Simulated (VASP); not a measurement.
# NbC (Fm-3m) in VASP: notebook, part 2 of 2

VASP 6.6.1.

### 3 Single point, BHLYP

This run uses another cell than the first one, of 11.83 Å³/atom.

POSCAR reads:

```
NbC
1.0
    0.0000000000      2.2783758323      2.2783758323
    2.2783758323      0.0000000000      2.2783758323
    2.2783758323      2.2783758323      0.0000000000
Nb C
1 1
Direct
    0.0000000000      0.0000000000      0.0000000000
    0.5000000000      0.5000000000      0.5000000000
```

INCAR.step1 reads:

```
SYSTEM = NbC
PREC = Accurate ; ENCUT = 520
EDIFF = 1E-5 ; ISMEAR = -1
SIGMA = 0.05 ; LREAL = .False.
LASPH = .True. ; NELM = 120
ALGO = Normal ; ISIF = 2
LWAVE = .True. ; LCHARG = .False.
GGA = PE ; NBANDS = 16
GGA_COMPAT = .False.
```

INCAR.step2 reads:

```
SYSTEM = NbC
PREC = Accurate ; ENCUT = 520
EDIFF = 1E-6 ; ISMEAR = -1
SIGMA = 0.05 ; LREAL = .False.
LASPH = .True. ; NELM = 120
ALGO = Normal ; ISIF = 2
LWAVE = .False. ; LCHARG = .False.
GGA = B5 ; LHFCALC = .True.
AEXX = 0.5 ; ALDAX = 0.5
AGGAX = 0.5 ; AGGAC = 1.0
ALDAC = 0.0 ; PRECFOCK = Normal
ISTART = 1 ; NBANDS = 16
GGA_COMPAT = .False.
```

KPOINTS reads:

```
regular mesh
0
Gamma
  5 5 5
  0 0 0
```

Potentials or basis: VASP PAW PBE potentials, release 64 (Nb_sv, C).

Started as:

```
$ cat potpaw_PBE.64/Nb_sv/POTCAR potpaw_PBE.64/C/POTCAR > POTCAR
$ cp INCAR.step1 INCAR
$ mpirun -np 1 vasp_std > vasp.out
$ cp INCAR.step2 INCAR
$ mpirun -np 1 vasp_std > vasp.out
```

Wall time 19 min (1 thread of Oxide Virtual Turin-like, shared host); peak memory 0.12 GiB.

Results (log left out):

```
Free energy            : -28.3444 eV
Pressure               : -18.2 GPa
Band gap on the k mesh : zero (an odd number of electrons rules out a gap without spin polarisation)
```

Levels at points of the mesh, in eV from the Fermi level:
```tsv
k point	band 7	band 8	band 9	band 10	band 11	band 12
(0.00, 0.00, 0.00)	-2.26	-2.14	-1.55	-1.53	-1.52	1.18
```

Caveat: the k points lie up to 0.48 Å⁻¹ apart, too coarse for converged energies and pressures of a metal; the PAW data sets were made with another functional, which shifts forces and pressure a little; an odd number of electrons without spin polarisation forces a metal; a magnetic or distorted state may lie lower.

### 4 Single point, BHLYP

This run uses another cell than the first one, of 11.16 Å³/atom.

POSCAR reads:

```
NbC
1.0
    0.0000000000      2.2345500000      2.2345500000
    2.2345500000      0.0000000000      2.2345500000
    2.2345500000      2.2345500000      0.0000000000
Nb C
1 1
Direct
    0.0000000000      0.0000000000      0.0000000000
    0.5000000000      0.5000000000      0.5000000000
```

INCAR.step1 is that of step 3.

INCAR.step2 is that of step 3.

KPOINTS reads:

```
Automatic mesh
0
Gamma
  6 6 6
  0 0 0
```

Potentials or basis: VASP PAW PBE potentials, release 64 (Nb_sv, C).

Started as:

```
$ cat potpaw_PBE.64/Nb_sv/POTCAR potpaw_PBE.64/C/POTCAR > POTCAR
$ cp INCAR.step1 INCAR
$ mpirun -np 1 vasp_std > vasp.out
$ cp INCAR.step2 INCAR
$ mpirun -np 1 vasp_std > vasp.out
```

OUTCAR:

```text
SYSTEM = NbC
   PREC = Accurate
   ENCUT = 520
   EDIFF = 1E-6
   ISMEAR = -1
   LREAL = .False.
   LASPH = .True.
   NELM = 120
   ISIF = 2
   GGA = B5
   LHFCALC = .True.
   AEXX = 0.5
   PRECFOCK = Normal
   ISTART = 1

 ion  position               nearest neighbor table
   1  0.000  0.000  0.000-   2 2.23   2 2.23   2 2.23   2 2.23   2 2.23   2 2.23
   2  0.500  0.500  0.500-   1 2.23   1 2.23   1 2.23   1 2.23   1 2.23   1 2.23

  LATTYP: Found a face centered cubic cell.
 ALAT       =     4.4691000000

[... 489 lines left out ...]
------------------------ aborting loop because EDIFF is reached ----------------------------------------

  FORCE on cell =-STRESS in cart. coord.  units (eV):
  Direction    XX          YY          ZZ          XY          YZ          ZX
  --------------------------------------------------------------------------------------
  -------------------------------------------------------------------------------------
  Total       -0.1232158     -0.1232158     -0.1232158      0.0000000      0.0000000      0.0000000
  in kB       -8.8466105     -8.8466105     -8.8466105      0.0000000      0.0000000      0.0000000
  external PRESSURE =      -8.8466105 kB  Pullay stress =       0.0000000 kB

 VOLUME and BASIS-vectors are now :
 -----------------------------------------------------------------------------
  energy-cutoff  :      520.00
  volume of cell :       22.32
      direct lattice vectors                 reciprocal lattice vectors
     0.000000000  2.234550000  2.234550000    -0.223758699  0.223758699  0.223758699
     2.234550000  0.000000000  2.234550000     0.223758699 -0.223758699  0.223758699
     2.234550000  2.234550000  0.000000000     0.223758699  0.223758699 -0.223758699

 POSITION                                       TOTAL-FORCE (eV/Angst)
 -----------------------------------------------------------------------------------
      0.00000      0.00000      0.00000        -0.000000      0.000000     -0.000000
      2.23455      2.23455      2.23455         0.000000     -0.000000      0.000000
 -----------------------------------------------------------------------------------
    total drift:                               -0.000001     -0.000001     -0.000001

  FREE ENERGIE OF THE ION-ELECTRON SYSTEM (eV)
  ---------------------------------------------------
  free  energy   TOTEN  =       -28.3695607147 eV

  energy  without entropy=      -28.3620140926  energy(sigma->0) =      -28.36578740
```

OUTCAR.step1:

```text
SYSTEM = NbC
   PREC = Accurate
   ENCUT = 520
   EDIFF = 1E-5
   ISMEAR = -1
   LREAL = .False.
[... 514 lines left out ...]
      0.00000      0.00000      0.00000         0.000000      0.000000      0.000000
      2.23455      2.23455      2.23455        -0.000000     -0.000000     -0.000000
 -----------------------------------------------------------------------------------
    total drift:                                0.000000     -0.000000     -0.000000

  FREE ENERGIE OF THE ION-ELECTRON SYSTEM (eV)
  ---------------------------------------------------
  free  energy   TOTEN  =       -20.5666480061 eV

  energy  without entropy=      -20.5586389100  energy(sigma->0) =      -20.56264346
```

It took 36 min on 1 thread of Oxide Virtual Turin-like, shared host; peak memory 0.12 GiB.

What came out:

| Quantity | Value |
| --- | --- |
| Free energy | -28.3696 eV |
| Pressure | -0.9 GPa |
| Band gap on the k mesh | zero (an odd number of electrons rules out a gap without spin polarisation) |

Levels at points of the mesh, in eV from the Fermi level:
| k point | band 6 | band 7 | band 8 | band 9 | band 10 | band 11 | band 12 | band 13 |
| --- | --- | --- | --- | --- | --- | --- | --- | --- |
| (0.00, 0.00, 0.00) | -2.30 | -2.30 | -2.30 | -1.36 | -1.36 | -1.36 | 1.45 | 1.45 |
| (0.50, 0.00, 0.00) | -10.70 | -7.66 | -7.66 | 4.04 | 4.04 | 5.81 | 7.69 | 11.90 |
| (0.50, 0.50, 0.00) | -6.35 | -5.82 | -3.04 | -3.04 | 3.54 | 5.34 | 5.34 | 8.90 |

Caveat: the k points lie up to 0.41 Å⁻¹ apart, too coarse for converged energies and pressures of a metal; the PAW data sets were made with another functional, which shifts forces and pressure a little; an odd number of electrons without spin polarisation forces a metal; a magnetic or distorted state may lie lower.

### 5 Overview

```csv
cell,k mesh,gap on the mesh (eV),pressure (GPa)
"a = 3.202 Å, angles 60.0°, 2 atoms",5 × 5 × 5,none,-13.0
"a = 3.222 Å, angles 60.0°, 2 atoms",5 × 5 × 5,none,-18.2
"a = 3.160 Å, angles 60.0°, 2 atoms",6 × 6 × 6,none,-0.9
```

Alike in all rows: task single point; level BHLYP; potentials or basis VASP PAW PBE potentials, release 64 (Nb_sv, C); no spin polarisation; cutoff (eV) 520; smearing fermi-dirac 0.05 eV.

Caveats: all runs use coarse meshes; the PAW data sets were made with another functional, which shifts forces and pressure a little; an odd number of electrons without spin polarisation forces a metal; a magnetic or distorted state may lie lower.

Absolute energies hang on the potentials; compare differences alone.
